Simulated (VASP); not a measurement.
# AcSb (F-43m) in VASP: a series of runs

AcSb is run at these levels: PBEsol; tasks: single point.

All numbers are computed with VASP 6.6.1; they aren't measurements. Logs are shortened: lines on timing, memory, paths and dates and some standing lists are left out, and cuts for length are marked.

**1. The cell of the first run**

The structure is cubic, space group F-43m (No. 216). The conventional cell has a = 7.425 Å, b = 7.425 Å, c = 7.425 Å, α = 90.00°, β = 90.00°, γ = 90.00°. Within 4.2 Å of Ac (site symmetry -43m) lie 4 Sb at 3.22 Å. Sb (site symmetry -43m) has 4 Ac at 3.22 Å within 4.2 Å.

**2. Single point, PBEsol (51.16 Å³/atom)**

Contents of INCAR:

```
PREC = Accurate
ENCUT = 500
EDIFF = 1E-6
ISMEAR = 0
SIGMA = 0.05
LREAL = False
LASPH = True
NELM = 200
ALGO = Normal
ISIF = 2
LWAVE = False
LCHARG = False
GGA = PS
NBANDS = 15
GGA_COMPAT = False
LMAXMIX = 6
```

Contents of KPOINTS:

```
Automatic mesh
0
Gamma
  4 4 4
```

Contents of POSCAR:

```
AcSb
1.0
    0.0000000000      3.7124103025      3.7124103025
    3.7124103025      0.0000000000      3.7124103025
    3.7124103025      3.7124103025      0.0000000000
Ac Sb
1 1
Direct
    0.0000000000      0.0000000000      0.0000000000
    0.2500000000      0.2500000000      0.2500000000
```

Potentials or basis: VASP PAW PBE potentials, release 64 (Ac, Sb).

Run with:

```bash
cat potpaw_PBE.64/Ac/POTCAR potpaw_PBE.64/Sb/POTCAR > POTCAR
mpirun -np 1 vasp_std > vasp.out
```

OUTCAR:

```text
PREC = Accurate
   ENCUT = 500
   EDIFF = 1E-6
   ISMEAR = 0
   LREAL = False
   LASPH = True
   NELM = 200
   ISIF = 2
   GGA = PS

 ion  position               nearest neighbor table
   1  0.000  0.000  0.000-   2 3.22   2 3.22   2 3.22   2 3.22
   2  0.250  0.250  0.250-   1 3.22   1 3.22   1 3.22   1 3.22

  LATTYP: Found a face centered cubic cell.
 ALAT       =     7.4248206050

  Lattice vectors:

 A1 = (   0.0000000000,   3.7124103025,   3.7124103025)
 A2 = (   3.7124103025,   0.0000000000,   3.7124103025)
 A3 = (   3.7124103025,   3.7124103025,   0.0000000000)

Analysis of symmetry for initial positions (statically):
=====================================================================
 Subroutine PRICEL returns:
 Original cell was already a primitive cell.

 Routine SETGRP: Setting up the symmetry group for a
 face centered cubic supercell.

 Subroutine GETGRP returns: Found 24 space group operations
 (whereof 24 operations were pure point group operations)
 out of a pool of 48 trial point group operations.

The static configuration has the point symmetry T_d .

Analysis of symmetry for dynamics (positions and initial velocities):
=====================================================================
 Subroutine PRICEL returns:
 Original cell was already a primitive cell.

 Routine SETGRP: Setting up the symmetry group for a
 face centered cubic supercell.

 Subroutine GETGRP returns: Found 24 space group operations
 (whereof 24 operations were pure point group operations)
 out of a pool of 48 trial point group operations.

The dynamic configuration has the point symmetry T_d .

 Subroutine INISYM returns: Found 24 space group operations
 (whereof 24 operations are pure point group operations),
 and found     1 'primitive' translations

----------------------------------------------------------------------------------------

                                     Primitive cell

  volume of cell :     102.3288

  direct lattice vectors                    reciprocal lattice vectors
     0.000000000  3.712410302  3.712410302    -0.134683389  0.134683389  0.134683389
     3.712410302  0.000000000  3.712410302     0.134683389 -0.134683389  0.134683389
     3.712410302  3.712410302  0.000000000     0.134683389  0.134683389 -0.134683389

  length of vectors
     5.250140999  5.250140999  5.250140999     0.233278472  0.233278472  0.233278472

  position of ions in fractional coordinates (direct lattice)
     0.000000000  0.000000000  0.000000000
     0.250000000  0.250000000  0.250000000

  ion indices of the primitive-cell ions
   primitive index   ion index
                 1           1
                 2           2

----------------------------------------------------------------------------------------

 KPOINTS: Automatic mesh

Automatic generation of k-mesh.
 Grid dimensions read from file:
 generate k-points for:    4    4    4

 Generating k-lattice:

  Cartesian coordinates                     Fractional coordinates (reciprocal lattice)
    -0.033670847  0.033670847  0.033670847     0.250000000  0.000000000  0.000000000
     0.033670847 -0.033670847  0.033670847     0.000000000  0.250000000  0.000000000
     0.033670847  0.033670847 -0.033670847     0.000000000  0.000000000  0.250000000

  Length of vectors
     0.058319618  0.058319618  0.058319618

  Shift w.r.t. Gamma in fractional coordinates (k-lattice)
     0.000000000  0.000000000  0.000000000

 Subroutine IBZKPT returns following result:
 ===========================================

 Found      8 irreducible k-points:

 Following reciprocal coordinates:
            Coordinates               Weight
  0.000000  0.000000  0.000000      1.000000
  0.250000  0.000000  0.000000      8.000000
  0.500000  0.000000  0.000000      4.000000
  0.250000  0.250000  0.000000      6.000000
  0.500000  0.250000  0.000000     24.000000
 -0.250000  0.250000  0.000000     12.000000
  0.500000  0.500000  0.000000      3.000000
 -0.250000  0.500000  0.250000      6.000000
   k-points           NKPTS =      8   k-points in BZ     NKDIM =      8   number of bands    NBANDS=     15
   number of dos      NEDOS =    301   number of ions     NIONS =      2
   total plane-waves  NPLWV =  64000
   dimension x,y,z NGX =    40 NGY =   40 NGZ =   40
   dimension x,y,z NGXF=    80 NGYF=   80 NGZF=   80
   ions per type =               1   1
   NGX,Y,Z   is equivalent  to a cutoff of  12.67, 12.67, 12.67 a.u.
   NGXF,Y,Z  is equivalent  to a cutoff of  25.33, 25.33, 25.33 a.u.
 SYSTEM =  unknown system
   PREC   = accura    normal or accurate (medium, high low for compatibility)
   ISTART =      0    job   : 0-new  1-cont  2-samecut
   ICHARG =      2    charge: 1-file 2-atom 10-const
   ISPIN  =      1    spin polarized calculation?
   LNONCOLLINEAR =      F non collinear calculations
   LSORBIT =      F    spin-orbit coupling
   LASPH  =      T    aspherical Exc in radial PAW
   ENCUT  =  500.0 eV  36.75 Ry    6.06 a.u.   9.57  9.57  9.57*2*pi/ulx,y,z
   NELM   =    200;   NELMIN=  2; NELMDL= -5     # of ELM steps
   EDIFF  = 0.1E-05   stopping-criterion for ELM
   LREAL  =      F    real-space projection
   EDIFFG = 0.1E-04   stopping-criterion for IOM
   NSW    =      0    number of steps for IOM
   IBRION =     -1    ionic relax: 0-MD 1-quasi-New 2-CG
   NFREE  =      0    steps in history (QN), initial steepest desc. (CG)
   ISIF   =      2    stress and relaxation
   ISYM   =      2    0-nonsym 1-usesym 2-fastsym
   POTIM  = 0.5000    time-step for ionic-motion
   TEBEG  =    0.0;   TEEND  =   0.0 temperature during run
   PSTRESS=    0.0 pullay stress
   NELECT =      16.0000    total number of electrons
   NUPDOWN=      -1.0000    fix difference up-down
   EMIN   =  10.00;   EMAX   =-10.00  energy-range for DOS
[... 5 lines left out ...]
     AMIX     =   0.40;   BMIX     =  1.00
     AMIX_MAG =   1.60;   BMIX_MAG =  1.00
  volume/ion in A,a.u.               =      51.16       345.27
  Fermi-wavevector in a.u.,A,eV,Ry     =   0.881960  1.666663 10.583337  0.777853
  Thomas-Fermi vector in A             =   2.002527
   LORBIT       =      0    0 simple, 1 ext, 2 COOP (PROOUT), +10 PAW based schemes
   GGA     = PS    functional components
   LHFCALC =     F    Hartree Fock is set to
   AEXX    =    0.0000 exact exchange contribution
   IVDW    =     0    specifies the selected vdW correction
   LEPSILON=     F    determine dielectric tensor
   LRPA    =     F    only Hartree local field effects (RPA)
 non-spin polarized calculation
 Gauss-broadening in eV      SIGMA  =   0.05
  energy-cutoff  :      500.00
  volume of cell :      102.33
 maximum number of plane-waves:      2637
 NGX is ok and might be reduce to    40
   NGX = 19   NGY = 19   NGZ = 19

 number of electron      15.9999999 magnetization

 Free energy of the ion-electron system (eV)
  ---------------------------------------------------
  ext. energy  EPLUGINS =         0.00000000
  ---------------------------------------------------
  free energy    TOTEN  =       -10.27702718 eV

  energy without entropy =      -10.27702718  energy(sigma->0) =      -10.27702718

 E-fermi :   3.1618     XC(G=0):  -7.9411

 val. band max:        2.8793111697   @ k =  -0.2500   0.5000   0.2500
 cond. band min:       4.1170672475   @ k =  -0.2500   0.5000   0.2500
 fundamental gap:      1.2377560777
 Fermi energy:         3.1618356837

 k-point     1 :       0.0000    0.0000    0.0000
  band No.  band energies     occupation
      1     -32.1652      2.00000
      2     -11.8569      2.00000
      3     -11.8569      2.00000
      4     -11.8569      2.00000
      5      -5.1303      2.00000
      6       1.8743      2.00000
      7       1.8743      2.00000
      8       1.8743      2.00000
      9       4.2220      0.00000
     10       5.5950      0.00000
     11       5.5950      0.00000
     12       7.2843      0.00000
     13       7.2843      0.00000
     14       7.2843      0.00000
     15       8.5752      0.00000

 k-point     2 :       0.2500    0.0000    0.0000
  band No.  band energies     occupation
      1     -32.1638      2.00000
      2     -11.9524      2.00000
      3     -11.8683      2.00000
      4     -11.8683      2.00000
      5      -4.8465      2.00000
      6       1.4491      2.00000
      7       2.0543      2.00000
      8       2.0543      2.00000
      9       5.3961      0.00000
     10       5.3961      0.00000
     11       5.4583      0.00000
     12       7.1716      0.00000
     13       7.5580      0.00000
     14       7.8989      0.00000
     15       7.8991      0.00000

 k-point     3 :       0.5000    0.0000    0.0000
  band No.  band energies     occupation
      1     -32.1624      2.00000
      2     -12.0429      2.00000
      3     -11.8796      2.00000
      4     -11.8796      2.00000
      5      -4.5724      2.00000
      6       1.4643      2.00000
      7       2.2004      2.00000
      8       2.2004      2.00000
      9       5.5036      0.00000
     10       5.9099      0.00000
     11       5.9099      0.00000
     12       5.9662      0.00000
     13       6.7840      0.00000
     14       6.7840      0.00000
     15       8.2047      0.00000
[... 55 lines left out ...]
 k-point     7 :       0.5000    0.5000    0.0000
  band No.  band energies     occupation
      1     -32.1615      2.00000
      2     -12.0536      2.00000
      3     -11.9118      2.00000
      4     -11.9118      2.00000
      5      -4.3677      2.00000
      6       0.8969      2.00000
      7       2.8566      2.00000
      8       2.8566      2.00000
      9       4.1755      0.00000
     10       5.3507      0.00000
     11       6.5446      0.00000
     12       6.5446      0.00000
     13       6.5477      0.00000
     14       7.7058      0.00000
     15       8.0977      0.00000

 k-point     8 :      -0.2500    0.5000    0.2500
  band No.  band energies     occupation
      1     -32.1615      2.00000
      2     -12.0315      2.00000
      3     -11.9350      2.00000
      4     -11.9125      2.00000
      5      -4.3644      2.00000
      6       1.5267      2.00000
      7       1.8387      2.00000
      8       2.8793      2.00000
      9       4.1171      0.00000
     10       5.4729      0.00000
     11       6.2010      0.00000
     12       6.6498      0.00000
     13       8.0595      0.00000
     14       8.1163      0.00000
     15       8.1172      0.00000

------------------------ aborting loop because EDIFF is reached ----------------------------------------

  FORCE on cell =-STRESS in cart. coord.  units (eV):
  Direction    XX          YY          ZZ          XY          YZ          ZX
  --------------------------------------------------------------------------------------
  -------------------------------------------------------------------------------------
  Total        0.0351806      0.0351806      0.0351806     -0.0000000      0.0000000     -0.0000000
  in kB        0.5508280      0.5508280      0.5508280     -0.0000000      0.0000000     -0.0000000
  external PRESSURE =       0.5508280 kB  Pullay stress =       0.0000000 kB

 VOLUME and BASIS-vectors are now :
 -----------------------------------------------------------------------------
  energy-cutoff  :      500.00
  volume of cell :      102.33
      direct lattice vectors                 reciprocal lattice vectors
     0.000000000  3.712410302  3.712410302    -0.134683389  0.134683389  0.134683389
     3.712410302  0.000000000  3.712410302     0.134683389 -0.134683389  0.134683389
     3.712410302  3.712410302  0.000000000     0.134683389  0.134683389 -0.134683389

 POSITION                                       TOTAL-FORCE (eV/Angst)
 -----------------------------------------------------------------------------------
      0.00000      0.00000      0.00000        -0.000000      0.000000      0.000000
      1.85621      1.85621      1.85621         0.000000     -0.000000     -0.000000
 -----------------------------------------------------------------------------------
    total drift:                               -0.000000     -0.000000     -0.000000

  FREE ENERGIE OF THE ION-ELECTRON SYSTEM (eV)
  ---------------------------------------------------
  free  energy   TOTEN  =       -10.2770271773 eV

  energy  without entropy=      -10.2770271773  energy(sigma->0) =      -10.27702718
```

It took 19 s on 1 thread of Intel Xeon Platinum 8259CL at 2.50GHz (Skylake/Cascade Lake), shared host; peak memory 0.24 GiB.

What came out:

```yaml
Free_energy: -10.2770 eV
Pressure: 0.1 GPa
Band_gap_on_the_k_mesh: 1.24 eV
```

Caveat: the PAW data sets were made with another functional, which shifts forces and pressure a little; spin-orbit coupling is left out, which moves the levels of the heavy elements. A k mesh can miss the band edges.

**3. Single point, PBEsol (55.49 Å³/atom)**

This run uses another cell than the first one, of 55.49 Å³/atom.

Contents of INCAR:

```
PREC     = Accurate       # precision mode
ENCUT    = 500            # plane-wave cutoff, eV
EDIFF    = 1E-6           # SCF threshold, eV
ISMEAR   = 0              # smearing method
SIGMA    = 0.05           # smearing width, eV
LREAL    = F              # projectors in reciprocal space
LASPH    = T              # aspherical terms in the spheres
NELM     = 200            # most SCF steps
ALGO     = Normal         # electronic algorithm
ISIF     = 2              # what is computed and relaxed
LWAVE    = F              # write WAVECAR
LCHARG   = F              # write CHGCAR
GGA      = PS             # functional
NBANDS   = 15             # bands
GGA_COMPAT= F            
LMAXMIX  = 6              # l up to which the mixer works
```

KPOINTS is that of step 2.

Contents of POSCAR:

```
AcSb
1.0
    0.0000000000      3.8141690580      3.8141690580
    3.8141690580      0.0000000000      3.8141690580
    3.8141690580      3.8141690580      0.0000000000
Ac Sb
1 1
Direct
    0.0000000000      0.0000000000      0.0000000000
    0.2500000000      0.2500000000      0.2500000000
```

Potentials or basis: VASP PAW PBE potentials, release 64 (Ac, Sb).

Run with:

```bash
cat potpaw_PBE.64/Ac/POTCAR potpaw_PBE.64/Sb/POTCAR > POTCAR
mpirun -np 1 vasp_std > vasp.out
```

OUTCAR:

```text
PREC = Accurate
   ENCUT = 500
   EDIFF = 1E-6
   ISMEAR = 0
   LREAL = F
   LASPH = T
   NELM = 200
   ISIF = 2
   GGA = PS

 ion  position               nearest neighbor table
   1  0.000  0.000  0.000-   2 3.30   2 3.30   2 3.30   2 3.30
   2  0.250  0.250  0.250-   1 3.30   1 3.30   1 3.30   1 3.30

  LATTYP: Found a face centered cubic cell.
 ALAT       =     7.6283381160

  Lattice vectors:

 A1 = (   0.0000000000,   3.8141690580,   3.8141690580)
 A2 = (   3.8141690580,   0.0000000000,   3.8141690580)
 A3 = (   3.8141690580,   3.8141690580,   0.0000000000)

Analysis of symmetry for initial positions (statically):
=====================================================================
 Subroutine PRICEL returns:
 Original cell was already a primitive cell.

 Routine SETGRP: Setting up the symmetry group for a
 face centered cubic supercell.

 Subroutine GETGRP returns: Found 24 space group operations
 (whereof 24 operations were pure point group operations)
 out of a pool of 48 trial point group operations.

The static configuration has the point symmetry T_d .

Analysis of symmetry for dynamics (positions and initial velocities):
[... 158 lines left out ...]
      8       1.4944      2.00000
      9       3.6227      0.00000
     10       5.0028      0.00000
     11       5.0028      0.00000
     12       6.6788      0.00000
     13       6.6788      0.00000
     14       6.6788      0.00000
[... 113 lines left out ...]
      2     -12.6705      2.00000
      3     -12.6072      2.00000
      4     -12.5913      2.00000
      5      -4.8506      2.00000
      6       1.0981      2.00000
      7       1.4456      2.00000
      8       2.3397      2.00000
      9       3.6662      0.00000
     10       4.8599      0.00000
     11       5.5239      0.00000
     12       6.0006      0.00000
     13       7.2414      0.00000
     14       7.3404      0.00000
     15       7.4307      0.00000

------------------------ aborting loop because EDIFF is reached ----------------------------------------

  FORCE on cell =-STRESS in cart. coord.  units (eV):
  Direction    XX          YY          ZZ          XY          YZ          ZX
  --------------------------------------------------------------------------------------
  -------------------------------------------------------------------------------------
  Total       -1.5313462     -1.5313462     -1.5313462     -0.0000000      0.0000000     -0.0000000
  in kB      -22.1082397    -22.1082397    -22.1082397     -0.0000000      0.0000000     -0.0000000
  external PRESSURE =     -22.1082397 kB  Pullay stress =       0.0000000 kB

 VOLUME and BASIS-vectors are now :
 -----------------------------------------------------------------------------
  energy-cutoff  :      500.00
  volume of cell :      110.98
      direct lattice vectors                 reciprocal lattice vectors
     0.000000000  3.814169058  3.814169058    -0.131090152  0.131090152  0.131090152
     3.814169058  0.000000000  3.814169058     0.131090152 -0.131090152  0.131090152
     3.814169058  3.814169058  0.000000000     0.131090152  0.131090152 -0.131090152

 POSITION                                       TOTAL-FORCE (eV/Angst)
 -----------------------------------------------------------------------------------
      0.00000      0.00000      0.00000        -0.000000     -0.000000     -0.000000
      1.90708      1.90708      1.90708         0.000000      0.000000      0.000000
 -----------------------------------------------------------------------------------
    total drift:                               -0.000000     -0.000000     -0.000000

  FREE ENERGIE OF THE ION-ELECTRON SYSTEM (eV)
  ---------------------------------------------------
  free  energy   TOTEN  =       -10.2144879221 eV

  energy  without entropy=      -10.2144879221  energy(sigma->0) =      -10.21448792
```

OSZICAR:

```text
N       E                     dE             d eps       ncg     rms          rms(c)
DAV:   1     0.124255678202E+03    0.12426E+03   -0.51859E+03   240   0.825E+02
DAV:   2     0.260827119078E+01   -0.12165E+03   -0.11586E+03   272   0.210E+02
DAV:   3    -0.982916256788E+01   -0.12437E+02   -0.12239E+02   352   0.718E+01
DAV:   4    -0.108476439977E+02   -0.10185E+01   -0.10145E+01   458   0.216E+01
DAV:   5    -0.108592277002E+02   -0.11584E-01   -0.11577E-01   338   0.211E+00    0.106E+01
DAV:   6    -0.102806492063E+02    0.57858E+00   -0.94189E-01   324   0.355E+00    0.667E+00
DAV:   7    -0.102199059379E+02    0.60743E-01   -0.70894E-01   395   0.348E+00    0.177E+00
DAV:   8    -0.102148216044E+02    0.50843E-02   -0.12452E-01   338   0.154E+00    0.339E-01
DAV:   9    -0.102138840988E+02    0.93751E-03   -0.11607E-02   338   0.656E-01    0.164E-01
DAV:  10    -0.102142842796E+02   -0.40018E-03   -0.91208E-04   369   0.162E-01    0.108E-01
DAV:  11    -0.102144751122E+02   -0.19083E-03   -0.27292E-04   338   0.904E-02    0.237E-02
DAV:  12    -0.102144870407E+02   -0.11928E-04   -0.29263E-05   369   0.314E-02    0.858E-03
DAV:  13    -0.102144879221E+02   -0.88136E-06   -0.19412E-06   336   0.102E-02
   1 F= -.10214488E+02 E0= -.10214488E+02  d E =-.420476E-12
```

It took 17 s on 1 thread of Intel Xeon Platinum 8259CL at 2.50GHz (Skylake/Cascade Lake), shared host; peak memory 0.24 GiB.

Results:

* Free energy: -10.2145 eV
* Pressure: -2.2 GPa
* Band gap on the k mesh: 1.28 eV (least direct gap 1.33 eV)

Caveat: the PAW data sets were made with another functional, which shifts forces and pressure a little; spin-orbit coupling is left out, which moves the levels of the heavy elements.
